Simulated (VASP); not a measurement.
# Li2RuN2 (P-3m1) in VASP: a series of runs

The runs below take Li2RuN2 through single point, with PBE.

Program: VASP 6.6.1. These are calculated values, not measurements. Logs are shortened: lines on timing, memory, paths and dates and some standing lists are left out, and cuts for length are marked.

**1. The cell of the first run**

It takes space group P-3m1 (No. 164, trigonal). The conventional cell has a = 3.133 Å, b = 3.133 Å, c = 5.211 Å, α = 90.00°, β = 90.00°, γ = 120.00°. Ru (site symmetry -3m) has 6 N at 2.12 Å and 6 Li at 2.61 Å within 2.8 Å. N (site symmetry 3m) has 4 Li at 1.96 to 2.22 Å and 3 Ru at 2.12 Å within 2.6 Å. Within 2.7 Å of Li (site symmetry 3m) lie 4 N at 1.96 to 2.22 Å and 3 Li at 2.32 Å and 3 Ru at 2.61 Å.

**2. Single point, PBE**

File INCAR:

```
SYSTEM = Li2RuN2
  PREC = Accurate
  ENCUT = 750
  EDIFF = 1E-6
  ISMEAR = -1
  SIGMA = 0.05
  LREAL = .FALSE.
  LASPH = .TRUE.
  NELM = 120
  ALGO = Normal
  ISIF = 2
  LWAVE = .FALSE.
  LCHARG = .FALSE.
  GGA = PE
  NBANDS = 23
  GGA_COMPAT = .FALSE.
```

File KPOINTS:

```
regular mesh
0
G
  8 8 5
  0 0 0
```

File POSCAR:

```
Li2RuN2
1.0
    3.1325903768      0.0000000000      0.0000000000
   -1.5662951884      2.7129028460      0.0000000000
    0.0000000000      0.0000000000      5.2114500038
Ru N Li
1 2 2
Direct
    0.0000000000      0.0000000000      0.0000000000
    0.3333333333      0.6666666667      0.2130110000
    0.6666666667      0.3333333333      0.7869890000
    0.3333333333      0.6666666667      0.6398200000
    0.6666666667      0.3333333333      0.3601800000
```

Potentials or basis: VASP PAW PBE potentials, release 64 (Ru_pv, N, Li_sv).

Launch:

```bash
$ cat potpaw_PBE.64/Ru_pv/POTCAR potpaw_PBE.64/N/POTCAR potpaw_PBE.64/Li_sv/POTCAR > POTCAR
$ mpirun -np 1 vasp_std > vasp.out
```

OUTCAR:

```text
SYSTEM = Li2RuN2
   PREC = Accurate
   ENCUT = 750
   EDIFF = 1E-6
   ISMEAR = -1
   LREAL = .FALSE.
   LASPH = .TRUE.
   NELM = 120
   ISIF = 2
   GGA = PE

 ion  position               nearest neighbor table
   1  0.000  0.000  0.000-   2 2.12   3 2.12   3 2.12   2 2.12   3 2.12   2 2.12   4 2.61   5 2.61
                             5 2.61   4 2.61   4 2.61   5 2.61
   2  0.333  0.667  0.213-   5 1.96   5 1.96   5 1.96   1 2.12   1 2.12   1 2.12
   3  0.667  0.333  0.787-   4 1.96   4 1.96   4 1.96   1 2.12   1 2.12   1 2.12
   4  0.333  0.667  0.640-   3 1.96   3 1.96   3 1.96   5 2.32   5 2.32   5 2.32   1 2.61   1 2.61
                             1 2.61
   5  0.667  0.333  0.360-   2 1.96   2 1.96   2 1.96   4 2.32   4 2.32   4 2.32   1 2.61   1 2.61
                             1 2.61

  LATTYP: Found a hexagonal cell.
 ALAT       =     3.1325903768
 C/A-ratio  =     1.6636231926

  Lattice vectors:

 A1 = (   3.1325903768,   0.0000000000,   0.0000000000)
 A2 = (  -1.5662951884,   2.7129028460,   0.0000000000)
 A3 = (   0.0000000000,   0.0000000000,   5.2114500038)

Analysis of symmetry for initial positions (statically):
=====================================================================
 Subroutine PRICEL returns:
 Original cell was already a primitive cell.

 Routine SETGRP: Setting up the symmetry group for a
 hexagonal supercell.

 Subroutine GETGRP returns: Found 12 space group operations
 (whereof 12 operations were pure point group operations)
 out of a pool of 24 trial point group operations.

The static configuration has the point symmetry D_3d.

Analysis of symmetry for dynamics (positions and initial velocities):
=====================================================================
 Subroutine PRICEL returns:
 Original cell was already a primitive cell.

 Routine SETGRP: Setting up the symmetry group for a
 hexagonal supercell.

 Subroutine GETGRP returns: Found 12 space group operations
 (whereof 12 operations were pure point group operations)
 out of a pool of 24 trial point group operations.

The dynamic configuration has the point symmetry D_3d.

 Subroutine INISYM returns: Found 12 space group operations
 (whereof 12 operations are pure point group operations),
 and found     1 'primitive' translations

----------------------------------------------------------------------------------------

                                     Primitive cell

  volume of cell :      44.2891

  direct lattice vectors                    reciprocal lattice vectors
     3.132590377  0.000000000  0.000000000     0.319224629  0.184304425  0.000000000
    -1.566295188  2.712902846  0.000000000     0.000000000  0.368608851  0.000000000
     0.000000000  0.000000000  5.211450004     0.000000000  0.000000000  0.191885176

  length of vectors
     3.132590377  3.132590377  5.211450004     0.368608851  0.368608851  0.191885176

  position of ions in fractional coordinates (direct lattice)
     0.000000000  0.000000000  0.000000000
     0.333333333  0.666666667  0.213011000
     0.666666667  0.333333333  0.786989000
     0.333333333  0.666666667  0.639820000
     0.666666667  0.333333333  0.360180000

  ion indices of the primitive-cell ions
   primitive index   ion index
                 1           1
                 2           2
                 3           3
                 4           4
                 5           5

----------------------------------------------------------------------------------------

 KPOINTS: regular mesh

Automatic generation of k-mesh.
 Grid dimensions read from file:
 generate k-points for:    8    8    5

 Generating k-lattice:

  Cartesian coordinates                     Fractional coordinates (reciprocal lattice)
     0.039903079  0.023038053  0.000000000     0.125000000 -0.000000000  0.000000000
     0.000000000  0.046076106  0.000000000     0.000000000  0.125000000  0.000000000
     0.000000000  0.000000000  0.038377035     0.000000000  0.000000000  0.200000000

  Length of vectors
     0.046076106  0.046076106  0.038377035

  Shift w.r.t. Gamma in fractional coordinates (k-lattice)
     0.000000000  0.000000000  0.000000000

 Subroutine IBZKPT returns following result:
 ===========================================

 Found     40 irreducible k-points:

 Following reciprocal coordinates:
            Coordinates               Weight
  0.000000  0.000000  0.000000      1.000000
  0.125000  0.000000  0.000000      6.000000
  0.250000  0.000000  0.000000      6.000000
  0.375000  0.000000  0.000000      6.000000
  0.500000  0.000000  0.000000      3.000000
  0.125000  0.125000  0.000000      6.000000
[... 16 lines left out ...]
 -0.125000  0.500000  0.200000     12.000000
  0.250000  0.250000  0.200000     12.000000
 [... further k-points ...]
   k-points           NKPTS =     40   k-points in BZ     NKDIM =     40   number of bands    NBANDS=     23
   number of dos      NEDOS =    301   number of ions     NIONS =      5
   total plane-waves  NPLWV =  37632
   dimension x,y,z NGX =    28 NGY =   28 NGZ =   48
   dimension x,y,z NGXF=    56 NGYF=   56 NGZF=   96
   ions per type =               1   2   2
   NGX,Y,Z   is equivalent  to a cutoff of  14.86, 14.86, 15.31 a.u.
   NGXF,Y,Z  is equivalent  to a cutoff of  29.72, 29.72, 30.62 a.u.
 SYSTEM =  Li2RuN2
   PREC   = accura    normal or accurate (medium, high low for compatibility)
   ISTART =      0    job   : 0-new  1-cont  2-samecut
   ICHARG =      2    charge: 1-file 2-atom 10-const
   ISPIN  =      1    spin polarized calculation?
   LNONCOLLINEAR =      F non collinear calculations
   LSORBIT =      F    spin-orbit coupling
   LASPH  =      T    aspherical Exc in radial PAW
   ENCUT  =  750.0 eV  55.12 Ry    7.42 a.u.   7.00  7.00 11.64*2*pi/ulx,y,z
   NELM   =    120;   NELMIN=  2; NELMDL= -5     # of ELM steps
   EDIFF  = 0.1E-05   stopping-criterion for ELM
   LREAL  =      F    real-space projection
   EDIFFG = 0.1E-04   stopping-criterion for IOM
   NSW    =      0    number of steps for IOM
   IBRION =     -1    ionic relax: 0-MD 1-quasi-New 2-CG
   NFREE  =      0    steps in history (QN), initial steepest desc. (CG)
   ISIF   =      2    stress and relaxation
   ISYM   =      2    0-nonsym 1-usesym 2-fastsym
   POTIM  = 0.5000    time-step for ionic-motion
   TEBEG  =    0.0;   TEEND  =   0.0 temperature during run
   PSTRESS=    0.0 pullay stress
   NELECT =      30.0000    total number of electrons
   NUPDOWN=      -1.0000    fix difference up-down
   EMIN   =  10.00;   EMAX   =-10.00  energy-range for DOS
   EFERMI =   0.00;   METHOD = LEGACY
   ISMEAR =    -1;   SIGMA  =   0.05  broadening in eV -4-tet -1-fermi 0-gaus
   EFERMI_NEDOS =   21; number of points for ismear=-14 and -15
   IALGO  =     38    algorithm
   IMIX   =      4    mixing-type and parameters
     AMIX     =   0.40;   BMIX     =  1.00
     AMIX_MAG =   1.60;   BMIX_MAG =  1.00
  volume/ion in A,a.u.               =       8.86        59.78
  Fermi-wavevector in a.u.,A,eV,Ry     =   1.437749  2.716952 28.124909  2.067122
  Thomas-Fermi vector in A             =   2.556792
   LORBIT       =      0    0 simple, 1 ext, 2 COOP (PROOUT), +10 PAW based schemes
   GGA     = PE    functional components
   LHFCALC =     F    Hartree Fock is set to
   AEXX    =    0.0000 exact exchange contribution
   IVDW    =     0    specifies the selected vdW correction
   LEPSILON=     F    determine dielectric tensor
   LRPA    =     F    only Hartree local field effects (RPA)
 non-spin polarized calculation
  energy-cutoff  :      750.00
  volume of cell :       44.29
 maximum number of plane-waves:      2081
   NGX = 13   NGY = 13   NGZ = 23

 number of electron      30.0000001 magnetization

 Free energy of the ion-electron system (eV)
  ---------------------------------------------------
  ext. energy  EPLUGINS =         0.00000000
  ---------------------------------------------------
  free energy    TOTEN  =       -30.25083091 eV

  energy without entropy =      -30.21590518  energy(sigma->0) =      -30.23336805

 E-fermi :   7.3346     XC(G=0): -11.6575

 val. band max:        7.3345143997   @ k =   0.0000   0.0000   0.2000
 cond. band min:       7.3616063992   @ k =   0.3750   0.2500   0.0000
 fundamental gap:      0.0270919995
 Fermi energy:         7.3345549769

 k-point     1 :       0.0000    0.0000    0.0000
  band No.  band energies     occupation
      1     -37.9874      2.00000
      2     -37.8406      2.00000
      3     -36.0371      2.00000
      4     -35.8984      2.00000
      5     -35.8984      2.00000
      6      -8.3186      2.00000
[... 15 lines left out ...]
     22      17.4781      0.00000
     23      18.7164      0.00000

 k-point     2 :       0.1250    0.0000    0.0000
  band No.  band energies     occupation
      1     -37.9805      2.00000
      2     -37.8426      2.00000
      3     -36.0338      2.00000
      4     -35.9271      2.00000
      5     -35.9053      2.00000
      6      -8.1275      2.00000
[... 15 lines left out ...]
     22      17.4780      0.00000
     23      18.6254      0.00000

 k-point     3 :       0.2500    0.0000    0.0000
  band No.  band energies     occupation
      1     -37.9619      2.00000
      2     -37.8493      2.00000
      3     -36.0260      2.00000
      4     -35.9955      2.00000
      5     -35.9218      2.00000
      6      -7.6507      2.00000
[... 15 lines left out ...]
     22      17.4790      0.00000
     23      18.3294      0.00000

 k-point     4 :       0.3750    0.0000    0.0000
  band No.  band energies     occupation
      1     -37.9385      2.00000
      2     -37.8610      2.00000
      3     -36.0643      2.00000
      4     -36.0168      2.00000
      5     -35.9382      2.00000
      6      -7.2607      2.00000
[... 15 lines left out ...]
     22      17.4767      0.00000
     23      17.9751      0.00000

 k-point     5 :       0.5000    0.0000    0.0000
  band No.  band energies     occupation
      1     -37.9252      2.00000
      2     -37.8694      2.00000
      3     -36.0920      2.00000
      4     -36.0135      2.00000
      5     -35.9449      2.00000
      6      -7.2284      2.00000
[... 15 lines left out ...]
     22      17.4767      0.00000
     23      17.6314      0.00000

 k-point     6 :       0.1250    0.1250    0.0000
  band No.  band energies     occupation
      1     -37.9677      2.00000
      2     -37.8470      2.00000
      3     -36.0281      2.00000
      4     -35.9726      2.00000
      5     -35.9201      2.00000
      6      -7.7881      2.00000
[... 15 lines left out ...]
     22      17.4782      0.00000
     23      18.3373      0.00000

 k-point     7 :       0.2500    0.1250    0.0000
  band No.  band energies     occupation
      1     -37.9459      2.00000
      2     -37.8570      2.00000
      3     -36.0343      2.00000
      4     -36.0194      2.00000
      5     -35.9435      2.00000
      6      -7.2989      2.00000
[... 353 lines left out ...]
     22      17.4779      0.00000
     23      17.6424      0.00000

 k-point    21 :      -0.1250    0.3750    0.2000
  band No.  band energies     occupation
      1     -37.9468      2.00000
      2     -37.8560      2.00000
      3     -36.0344      2.00000
      4     -36.0194      2.00000
      5     -35.9435      2.00000
      6      -7.2954      2.00000
[... 15 lines left out ...]
     22      17.5687      0.00000
     23      18.3987      0.00000

 k-point    22 :       0.3750    0.1250    0.2000
  band No.  band energies     occupation
      1     -37.9226      2.00000
      2     -37.8720      2.00000
      3     -36.0767      2.00000
      4     -36.0136      2.00000
      5     -35.9605      2.00000
      6      -7.1294      2.00000
[... 15 lines left out ...]
     22      17.4763      0.00000
     23      17.7764      0.00000

 k-point    23 :      -0.1250    0.5000    0.2000
  band No.  band energies     occupation
      1     -37.9243      2.00000
      2     -37.8703      2.00000
      3     -36.0768      2.00000
      4     -36.0136      2.00000
      5     -35.9605      2.00000
      6      -7.1486      2.00000
[... 15 lines left out ...]
     22      17.4772      0.00000
     23      18.2648      0.00000

 k-point    24 :       0.2500    0.2500    0.2000
  band No.  band energies     occupation
      1     -37.9232      2.00000
      2     -37.8713      2.00000
      3     -36.0553      2.00000
      4     -36.0142      2.00000
      5     -35.9817      2.00000
      6      -6.9193      2.00000
[... 15 lines left out ...]
     22      17.4771      0.00000
     23      18.7348      0.00000

 [... further k-points ...]

------------------------ aborting loop because EDIFF is reached ----------------------------------------

  FORCE on cell =-STRESS in cart. coord.  units (eV):
  Direction    XX          YY          ZZ          XY          YZ          ZX
  --------------------------------------------------------------------------------------
  -------------------------------------------------------------------------------------
  Total        0.3679379      0.3679379      0.2322994      0.0000000      0.0000000      0.0000000
  in kB       13.3103253     13.3103253      8.4035393      0.0000000      0.0000000      0.0000000
  external PRESSURE =      11.6747299 kB  Pullay stress =       0.0000000 kB

 VOLUME and BASIS-vectors are now :
 -----------------------------------------------------------------------------
  energy-cutoff  :      750.00
  volume of cell :       44.29
      direct lattice vectors                 reciprocal lattice vectors
     3.132590377  0.000000000  0.000000000     0.319224629  0.184304425  0.000000000
    -1.566295188  2.712902846  0.000000000     0.000000000  0.368608851  0.000000000
     0.000000000  0.000000000  5.211450004     0.000000000  0.000000000  0.191885176

 POSITION                                       TOTAL-FORCE (eV/Angst)
 -----------------------------------------------------------------------------------
      0.00000      0.00000      0.00000        -0.000000     -0.000000      0.000000
     -0.00000      1.80860      1.11010        -0.000000      0.000000      0.042924
      1.56630      0.90430      4.10135        -0.000000     -0.000000     -0.042924
     -0.00000      1.80860      3.33439         0.000000     -0.000000      0.029885
      1.56630      0.90430      1.87706         0.000000     -0.000000     -0.029885
 -----------------------------------------------------------------------------------
    total drift:                               -0.000000     -0.000000      0.000000

  FREE ENERGIE OF THE ION-ELECTRON SYSTEM (eV)
  ---------------------------------------------------
  free  energy   TOTEN  =       -30.2508309095 eV

  energy  without entropy=      -30.2159051826  energy(sigma->0) =      -30.23336805
```

Wall time 2.7 min (1 thread of Intel Xeon 8481C, shared host); peak memory 0.23 GiB.

What came out:

```
Free energy            : -30.2508 eV
Pressure               : 1.2 GPa
Largest force          : 0.043 eV/Å
Band gap on the k mesh : zero (bands 15 and 16 overlap by 0.43 eV)
```

Forces in eV/Å, atoms in the order of the input:
```
Ru   0.000  0.000  0.000
N    0.000  0.000  0.043
N    0.000  0.000 -0.043
Li   0.000  0.000  0.030
Li   0.000  0.000 -0.030
```

Stress tensor (GPa, compression positive):
```
1.33 0.00 0.00
0.00 1.33 0.00
0.00 0.00 0.84
```

Levels at points of the mesh, in eV from the Fermi level:
```tsv
k point	band 13	band 14	band 15	band 16	band 17	band 18
(0.00, 0.00, 0.00)	-1.35	-1.30	-1.30	-0.41	3.24	3.24
(0.50, 0.00, 0.00)	-2.70	-1.44	-0.59	0.09	3.21	3.54
```

**3. Single point, PBE**

This run uses another cell than the first one, of 8.68 Å³/atom.

File INCAR:

```
PREC     = Accurate       # precision mode
ENCUT    = 750            # plane-wave cutoff, eV
EDIFF    = 1E-6           # SCF threshold, eV
ISMEAR   = -1             # smearing method
SIGMA    = 0.05           # smearing width, eV
LREAL    = False          # projectors in reciprocal space
LASPH    = True           # aspherical terms in the spheres
NELM     = 120            # most SCF steps
ALGO     = Normal         # electronic algorithm
ISIF     = 2              # what is computed and relaxed
LWAVE    = False          # write WAVECAR
LCHARG   = False          # write CHGCAR
GGA      = PE             # functional
NBANDS   = 23             # bands
GGA_COMPAT= False
```

File KPOINTS:

```
regular mesh
0
Gamma
  8 8 5
```

Changes to POSCAR since step 2:

```diff
@@ -2,4 +2,4 @@
 1.0
-    3.1325903768      0.0000000000      0.0000000000
-   -1.5662951884      2.7129028460      0.0000000000
+    3.1009480497      0.0000000000      0.0000000000
+   -1.5504740249      2.6854997869      0.0000000000
     0.0000000000      0.0000000000      5.2114500038
```

Potentials or basis: VASP PAW PBE potentials, release 64 (Ru_pv, N, Li_sv).

Launch:

```bash
$ cat potpaw_PBE.64/Ru_pv/POTCAR potpaw_PBE.64/N/POTCAR potpaw_PBE.64/Li_sv/POTCAR > POTCAR
$ mpirun -np 1 vasp_std > vasp.out
```

Wall time 62 s (1 thread of Intel Xeon 8481C, shared host); peak memory 0.23 GiB.

The run converged. Its results:

* Free energy: -30.2280 eV
* Pressure: 5.5 GPa
* Largest force: 0.234 eV/Å
* Band gap on the k mesh: zero (bands 15 and 16 overlap by 0.52 eV)

Forces on the atoms (eV/Å):
```
Ru   0.000  0.000  0.000
N    0.000  0.000  0.234
N    0.000  0.000 -0.234
Li   0.000  0.000 -0.020
Li   0.000  0.000  0.020
```

Stress tensor (GPa, compression positive):
```
6.34 0.00 0.00
0.00 6.34 0.00
0.00 0.00 3.94
```

Levels at points of the mesh, in eV from the Fermi level:
| k point | band 11 | band 12 | band 13 | band 14 | band 15 | band 16 | band 17 | band 18 | band 19 | band 20 |
| --- | --- | --- | --- | --- | --- | --- | --- | --- | --- | --- |
| (0.00, 0.00, 0.00) | -1.91 | -1.91 | -1.46 | -1.35 | -1.35 | -0.48 | 3.29 | 3.29 | 4.47 | 7.55 |
| (0.50, 0.00, 0.00) | -4.67 | -2.90 | -2.79 | -1.52 | -0.59 | 0.12 | 3.31 | 3.60 | 6.24 | 8.11 |

Caveat: the cell stands under pressure.

The gap in the log of VASP goes by the Fermi energy; the results here count the filled bands.